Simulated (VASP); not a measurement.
# SnSe2 (P-3m1) in VASP: single point with PBE+D3(BJ)

Aim: the single point of SnSe2 with PBE+D3(BJ).

All numbers are computed with VASP 6.6.1; they aren't measurements. Logs are shortened: lines on timing, memory, paths and dates and some standing lists are left out, and cuts for length are marked.

**1. The cell of the first run**

It takes space group P-3m1 (No. 164, trigonal). The conventional cell has a = 3.811 Å, b = 3.811 Å, c = 6.136 Å, α = 90.00°, β = 90.00°, γ = 120.00°. Sn (site symmetry -3m) has 6 Se at 2.72 Å within 3.6 Å. Within 3.9 Å of Se (site symmetry 3m) lie 3 Sn at 2.72 Å and 12 Se at 3.66 to 3.89 Å.

**2. Single point, PBE+D3(BJ)**

Contents of INCAR:

```
PREC = Accurate
ENCUT = 500
EDIFF = 1E-6
ISMEAR = 0
SIGMA = 0.02
LREAL = False
LASPH = True
NELM = 120
ALGO = Normal
ISIF = 2
LWAVE = False
LCHARG = True
GGA = PE
IVDW = 12
LELF = True
LVHAR = True
NBANDS = 20
GGA_COMPAT = False
```

Contents of KPOINTS:

```
regular mesh
0
Gamma
  12 12 6
```

Contents of POSCAR:

```
SnSe2
1.0
    3.8110000000      0.0000000000      0.0000000000
   -1.9055000000      3.3004228138      0.0000000000
    0.0000000000      0.0000000000      6.1360000000
Sn Se
1 2
Direct
    0.0000000000      0.0000000000      0.0000000000
    0.3333333333      0.6666666667      0.2615727288
    0.6666666667      0.3333333333      0.7384272712
```

Potentials or basis: VASP PAW PBE potentials, release 64 (Sn_d, Se).

The run is started by

```sh
cat potpaw_PBE.64/Sn_d/POTCAR potpaw_PBE.64/Se/POTCAR > POTCAR
mpirun -np 1 vasp_std > vasp.out
```

OUTCAR:

```text
PREC = Accurate
   ENCUT = 500
   EDIFF = 1E-6
   ISMEAR = 0
   LREAL = False
   LASPH = True
   NELM = 120
   ISIF = 2
   GGA = PE
   IVDW = 12
 IVDW          = 12

 ion  position               nearest neighbor table
   1  0.000  0.000  0.000-   2 2.72   3 2.72   2 2.72   3 2.72   3 2.72   2 2.72
   2  0.333  0.667  0.262-   1 2.72   1 2.72   1 2.72
   3  0.667  0.333  0.738-   1 2.72   1 2.72   1 2.72

  LATTYP: Found a hexagonal cell.
 ALAT       =     3.8110000000
 C/A-ratio  =     1.6100760955

  Lattice vectors:

 A1 = (   3.8110000000,   0.0000000000,   0.0000000000)
 A2 = (  -1.9055000000,   3.3004228138,   0.0000000000)
 A3 = (   0.0000000000,   0.0000000000,   6.1360000000)

Analysis of symmetry for initial positions (statically):
=====================================================================
 Subroutine PRICEL returns:
 Original cell was already a primitive cell.

 Routine SETGRP: Setting up the symmetry group for a
 hexagonal supercell.

 Subroutine GETGRP returns: Found 12 space group operations
 (whereof 12 operations were pure point group operations)
 out of a pool of 24 trial point group operations.

The static configuration has the point symmetry D_3d.

Analysis of symmetry for dynamics (positions and initial velocities):
=====================================================================
 Subroutine PRICEL returns:
 Original cell was already a primitive cell.

 Routine SETGRP: Setting up the symmetry group for a
 hexagonal supercell.

 Subroutine GETGRP returns: Found 12 space group operations
 (whereof 12 operations were pure point group operations)
 out of a pool of 24 trial point group operations.

The dynamic configuration has the point symmetry D_3d.

 Subroutine INISYM returns: Found 12 space group operations
 (whereof 12 operations are pure point group operations),
 and found     1 'primitive' translations

----------------------------------------------------------------------------------------

                                     Primitive cell

  volume of cell :      77.1781

  direct lattice vectors                    reciprocal lattice vectors
     3.811000000  0.000000000  0.000000000     0.262398321  0.151495741  0.000000000
    -1.905500000  3.300422814  0.000000000     0.000000000  0.302991482  0.000000000
     0.000000000  0.000000000  6.136000000     0.000000000  0.000000000  0.162972621

  length of vectors
     3.811000000  3.811000000  6.136000000     0.302991482  0.302991482  0.162972621

  position of ions in fractional coordinates (direct lattice)
     0.000000000  0.000000000  0.000000000
     0.333333333  0.666666667  0.261572729
     0.666666667  0.333333333  0.738427271

  ion indices of the primitive-cell ions
   primitive index   ion index
                 1           1
                 2           2
                 3           3

----------------------------------------------------------------------------------------

 KPOINTS: regular mesh

Automatic generation of k-mesh.
 Grid dimensions read from file:
 generate k-points for:   12   12    6

 Generating k-lattice:

  Cartesian coordinates                     Fractional coordinates (reciprocal lattice)
     0.021866527  0.012624645  0.000000000     0.083333333  0.000000000  0.000000000
     0.000000000  0.025249290  0.000000000     0.000000000  0.083333333  0.000000000
     0.000000000  0.000000000  0.027162103     0.000000000  0.000000000  0.166666667

  Length of vectors
     0.025249290  0.025249290  0.027162103

  Shift w.r.t. Gamma in fractional coordinates (k-lattice)
     0.000000000  0.000000000  0.000000000

 Subroutine IBZKPT returns following result:
 ===========================================

 Found    100 irreducible k-points:

 Following reciprocal coordinates:
            Coordinates               Weight
  0.000000  0.000000  0.000000      1.000000
  0.083333 -0.000000  0.000000      6.000000
  0.166667 -0.000000  0.000000      6.000000
  0.250000  0.000000  0.000000      6.000000
  0.333333 -0.000000  0.000000      6.000000
  0.416667  0.000000  0.000000      6.000000
[... 16 lines left out ...]
  0.166667 -0.000000  0.166667      6.000000
  0.000000  0.166667  0.166667      6.000000
 [... further k-points ...]
   k-points           NKPTS =    100   k-points in BZ     NKDIM =    100   number of bands    NBANDS=     20
   number of dos      NEDOS =    301   number of ions     NIONS =      3
   total plane-waves  NPLWV =  37632
   dimension x,y,z NGX =    28 NGY =   28 NGZ =   48
   dimension x,y,z NGXF=    56 NGYF=   56 NGZF=   96
   ions per type =               1   2
   NGX,Y,Z   is equivalent  to a cutoff of  12.21, 12.21, 13.00 a.u.
   NGXF,Y,Z  is equivalent  to a cutoff of  24.43, 24.43, 26.01 a.u.
 SYSTEM =  unknown system
   PREC   = accura    normal or accurate (medium, high low for compatibility)
   ISTART =      0    job   : 0-new  1-cont  2-samecut
   ICHARG =      2    charge: 1-file 2-atom 10-const
   ISPIN  =      1    spin polarized calculation?
   LNONCOLLINEAR =      F non collinear calculations
   LSORBIT =      F    spin-orbit coupling
   LASPH  =      T    aspherical Exc in radial PAW
   ENCUT  =  500.0 eV  36.75 Ry    6.06 a.u.   6.95  6.95 11.19*2*pi/ulx,y,z
   NELM   =    120;   NELMIN=  2; NELMDL= -5     # of ELM steps
   EDIFF  = 0.1E-05   stopping-criterion for ELM
   LREAL  =      F    real-space projection
   EDIFFG = 0.1E-04   stopping-criterion for IOM
   NSW    =      0    number of steps for IOM
   IBRION =     -1    ionic relax: 0-MD 1-quasi-New 2-CG
   NFREE  =      0    steps in history (QN), initial steepest desc. (CG)
   ISIF   =      2    stress and relaxation
   ISYM   =      2    0-nonsym 1-usesym 2-fastsym
   POTIM  = 0.5000    time-step for ionic-motion
   TEBEG  =    0.0;   TEEND  =   0.0 temperature during run
   PSTRESS=    0.0 pullay stress
   NELECT =      26.0000    total number of electrons
   NUPDOWN=      -1.0000    fix difference up-down
   EMIN   =  10.00;   EMAX   =-10.00  energy-range for DOS
   EFERMI =   0.00;   METHOD = LEGACY
   ISMEAR =     0;   SIGMA  =   0.02  broadening in eV -4-tet -1-fermi 0-gaus
   EFERMI_NEDOS =   21; number of points for ismear=-14 and -15
   IALGO  =     38    algorithm
   IMIX   =      4    mixing-type and parameters
     AMIX     =   0.40;   BMIX     =  1.00
     AMIX_MAG =   1.60;   BMIX_MAG =  1.00
  volume/ion in A,a.u.               =      25.73       173.61
  Fermi-wavevector in a.u.,A,eV,Ry     =   1.139116  2.152617 17.654722  1.297585
  Thomas-Fermi vector in A             =   2.275820
   LORBIT       =      0    0 simple, 1 ext, 2 COOP (PROOUT), +10 PAW based schemes
   GGA     = PE    functional components
   LHFCALC =     F    Hartree Fock is set to
   AEXX    =    0.0000 exact exchange contribution
   IVDW    =    12    specifies the selected vdW correction
   LEPSILON=     F    determine dielectric tensor
   LRPA    =     F    only Hartree local field effects (RPA)
 non-spin polarized calculation
 Gauss-broadening in eV      SIGMA  =   0.02
  energy-cutoff  :      500.00
  volume of cell :       77.18
 maximum number of plane-waves:      1977
   NGX = 13   NGY = 13   NGZ = 23

 number of electron      26.0000006 magnetization

 Free energy of the ion-electron system (eV)
  ---------------------------------------------------
  ext. energy  EPLUGINS =         0.00000000
  ---------------------------------------------------
  free energy    TOTEN  =       -11.80950098 eV

  energy without entropy =      -11.80950098  energy(sigma->0) =      -11.80950098

 E-fermi :   4.3910     XC(G=0):  -9.5195

 val. band max:        4.2592051944   @ k =   0.0833   0.0833   0.0000
 cond. band min:       4.7450319451   @ k =   0.0000   0.4167   0.3333
 fundamental gap:      0.4858267507
 Fermi energy:         4.3910244888

 k-point     1 :       0.0000    0.0000    0.0000
  band No.  band energies     occupation
      1     -17.0466      2.00000
      2     -17.0466      2.00000
      3     -17.0078      2.00000
      4     -16.9970      2.00000
      5     -16.9970      2.00000
      6      -9.6026      2.00000
[... 12 lines left out ...]
     19      13.2608      0.00000
     20      13.2609      0.00000

 k-point     2 :       0.0833   -0.0000    0.0000
  band No.  band energies     occupation
      1     -17.0492      2.00000
      2     -17.0438      2.00000
      3     -17.0059      2.00000
      4     -16.9989      2.00000
      5     -16.9969      2.00000
      6      -9.5348      2.00000
[... 12 lines left out ...]
     19      12.5209      0.00000
     20      13.3308      0.00000

 k-point     3 :       0.1667   -0.0000    0.0000
  band No.  band energies     occupation
      1     -17.0570      2.00000
      2     -17.0368      2.00000
      3     -17.0050      2.00000
      4     -16.9992      2.00000
      5     -16.9962      2.00000
      6      -9.3360      2.00000
[... 12 lines left out ...]
     19      12.3615      0.00000
     20      13.4840      0.00000

 k-point     4 :       0.2500    0.0000    0.0000
  band No.  band energies     occupation
      1     -17.0691      2.00000
      2     -17.0291      2.00000
      3     -17.0109      2.00000
      4     -16.9932      2.00000
      5     -16.9911      2.00000
      6      -9.0223      2.00000
[... 12 lines left out ...]
     19      12.4998      0.00000
     20      13.9294      0.00000

 k-point     5 :       0.3333   -0.0000    0.0000
  band No.  band energies     occupation
      1     -17.0820      2.00000
      2     -17.0243      2.00000
      3     -17.0164      2.00000
      4     -16.9873      2.00000
      5     -16.9825      2.00000
      6      -8.6298      2.00000
[... 12 lines left out ...]
     19      13.2910      0.00000
     20      14.1914      0.00000

 k-point     6 :       0.4167    0.0000    0.0000
  band No.  band energies     occupation
      1     -17.0918      2.00000
      2     -17.0226      2.00000
      3     -17.0201      2.00000
      4     -16.9812      2.00000
      5     -16.9761      2.00000
      6      -8.2350      2.00000
[... 12 lines left out ...]
     19      13.9928      0.00000
     20      14.7998      0.00000

 k-point     7 :       0.5000    0.0000    0.0000
  band No.  band energies     occupation
      1     -17.0955      2.00000
      2     -17.0222      2.00000
      3     -17.0214      2.00000
      4     -16.9786      2.00000
      5     -16.9738      2.00000
      6      -8.0268      2.00000
[... 12 lines left out ...]
     19      14.2789      0.00000
     20      15.0603      0.00000
[... 277 lines left out ...]
 k-point    20 :       0.0000    0.0000    0.1667
  band No.  band energies     occupation
      1     -17.0466      2.00000
      2     -17.0466      2.00000
      3     -17.0078      2.00000
      4     -16.9970      2.00000
      5     -16.9970      2.00000
      6      -9.5534      2.00000
[... 12 lines left out ...]
     19      13.0430      0.00000
     20      13.0436      0.00000

 k-point    21 :       0.0833   -0.0000    0.1667
  band No.  band energies     occupation
      1     -17.0492      2.00000
      2     -17.0438      2.00000
      3     -17.0059      2.00000
      4     -16.9989      2.00000
      5     -16.9969      2.00000
      6      -9.4859      2.00000
[... 12 lines left out ...]
     19      12.5011      0.00000
     20      13.3403      0.00000

 k-point    22 :       0.0000    0.0833    0.1667
  band No.  band energies     occupation
      1     -17.0492      2.00000
      2     -17.0438      2.00000
      3     -17.0059      2.00000
      4     -16.9989      2.00000
      5     -16.9969      2.00000
      6      -9.4859      2.00000
[... 12 lines left out ...]
     19      12.3807      0.00000
     20      13.0015      0.00000

 k-point    23 :       0.1667   -0.0000    0.1667
  band No.  band energies     occupation
      1     -17.0570      2.00000
      2     -17.0368      2.00000
      3     -17.0050      2.00000
      4     -16.9992      2.00000
      5     -16.9962      2.00000
      6      -9.2883      2.00000
[... 12 lines left out ...]
     19      12.7472      0.00000
     20      13.0335      0.00000

 k-point    24 :       0.0000    0.1667    0.1667
  band No.  band energies     occupation
      1     -17.0570      2.00000
      2     -17.0368      2.00000
      3     -17.0050      2.00000
      4     -16.9992      2.00000
      5     -16.9962      2.00000
      6      -9.2880      2.00000
[... 12 lines left out ...]
     19      12.1226      0.00000
     20      13.1766      0.00000

 [... further k-points ...]

------------------------ aborting loop because EDIFF is reached ----------------------------------------

 Edisp (eV)   -1.08448

 E8    (eV) :    -0.4746

  FORCE on cell =-STRESS in cart. coord.  units (eV):
  Direction    XX          YY          ZZ          XY          YZ          ZX
  --------------------------------------------------------------------------------------
  -------------------------------------------------------------------------------------
  Total       0.35421     0.35421    -0.13178     0.00000    -0.00000     0.00000
  in kB       7.35313     7.35313    -2.73564     0.00000    -0.00000     0.00000
  external pressure =        3.99 kB  Pullay stress =        0.00 kB

 VOLUME and BASIS-vectors are now :
 -----------------------------------------------------------------------------
  energy-cutoff  :      500.00
  volume of cell :       77.18
      direct lattice vectors                 reciprocal lattice vectors
     3.811000000  0.000000000  0.000000000     0.262398321  0.151495741  0.000000000
    -1.905500000  3.300422814  0.000000000     0.000000000  0.302991482  0.000000000
     0.000000000  0.000000000  6.136000000     0.000000000  0.000000000  0.162972621

 POSITION                                       TOTAL-FORCE (eV/Angst)
 -----------------------------------------------------------------------------------
      0.00000      0.00000      0.00000        -0.000000      0.000000      0.000000
     -0.00000      2.20028      1.60501        -0.000000      0.000000      0.017142
      1.90550      1.10014      4.53099         0.000000      0.000000     -0.017142
 -----------------------------------------------------------------------------------
    total drift:                               -0.000000     -0.000000     -0.000000

  FREE ENERGIE OF THE ION-ELECTRON SYSTEM (eV)
  ---------------------------------------------------
  free  energy   TOTEN  =       -12.8939817346 eV

  energy  without entropy=      -12.8939817346  energy(sigma->0) =      -12.89398173
```

Wall time 90 s (1 thread of Intel Xeon (Emerald Rapids), shared host); peak memory 0.29 GiB.

Results:

| Item | Value |
| --- | --- |
| Free energy | -12.8940 eV |
| Pressure | 0.4 GPa |
| Largest force | 0.017 eV/Å |
| Band gap on the k mesh | 0.49 eV (least direct gap 1.08 eV) |
| Dispersion energy per atom | -0.361 eV |

Forces on the atoms (eV/Å):
```
Sn   0.000  0.000  0.000
Se   0.000  0.000  0.017
Se   0.000  0.000 -0.017
```

Levels at points of the mesh, in eV from the valence-band top:
```csv
k point,band 9,band 10,band 11,band 12,band 13,band 14,band 15,band 16,band 17,band 18
"(0.00, 0.00, 0.00)",-0.57,-0.57,-0.36,-0.36,-0.18,0.91,3.10,4.63,4.63,8.01
"(0.50, 0.00, 0.00)",-4.36,-3.12,-2.50,-1.54,-0.30,1.16,3.63,5.07,5.14,6.73
"(0.00, 0.00, 0.50)",-2.37,-0.70,-0.70,-0.14,-0.14,2.53,2.97,4.32,4.32,7.56
"(0.50, 0.00, 0.50)",-4.92,-2.26,-2.06,-0.98,-0.81,0.62,3.95,4.59,5.71,6.02
```

Caveat: semilocal functionals underestimate gaps, and a narrow one can read as zero; spin-orbit coupling is left out, which moves the levels of the heavy elements. A k mesh can miss the band edges.
